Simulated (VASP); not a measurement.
Runs of VASP 6.6.1 on TaSi3. The structure is that of space group Pm-3n (No. 223), or close to it. The cells are those of the table. 

```csv
task,cell,k mesh,gap on the mesh (eV),pressure (GPa)
single point,"a = 5.151 Å, 8 atoms",4 × 4 × 4,none,(a)
relaxation of cell and atoms,"relaxed from a = 4.934 Å, 8 atoms",8 × 8 × 8,none,0.1
single point,"a = 4.934 Å, 8 atoms",4 × 4 × 4,none,0.0
single point,"a = 4.934 Å, 8 atoms",8 × 8 × 8,none,0.1
relaxation of cell and atoms,"relaxed from a = 5.151 Å, 8 atoms",4 × 4 × 4,none,-0.2
```

Alike in all rows: level PBE; potentials or basis VASP PAW PBE potentials, release 64 (Ta_pv, Si); no spin polarisation; cutoff (eV) 500; smearing gaussian 0.1 eV.

Estimate the missing entries.

(a) -14.3.

Caveats: spin-orbit coupling is left out, which moves the levels of the heavy elements; the relaxation stopped at its first step, so nothing moved (some runs).

A k mesh can miss the band edges, and the runs leave out spin-orbit coupling on Ta.

A gap of «none» marks levels without a gap at the run's occupations.

Wall-clock times with 8 atoms in the input: PBE single point (3 runs), 31 s to 1.8 min each; PBE cell relaxation (2 runs), 82 s to 2.1 min each. They ran on one MPI rank of Intel Xeon 6975P-C. The times give a sense of scale, and aren't a controlled comparison. The hosts were shared with other jobs, which can slow a run.
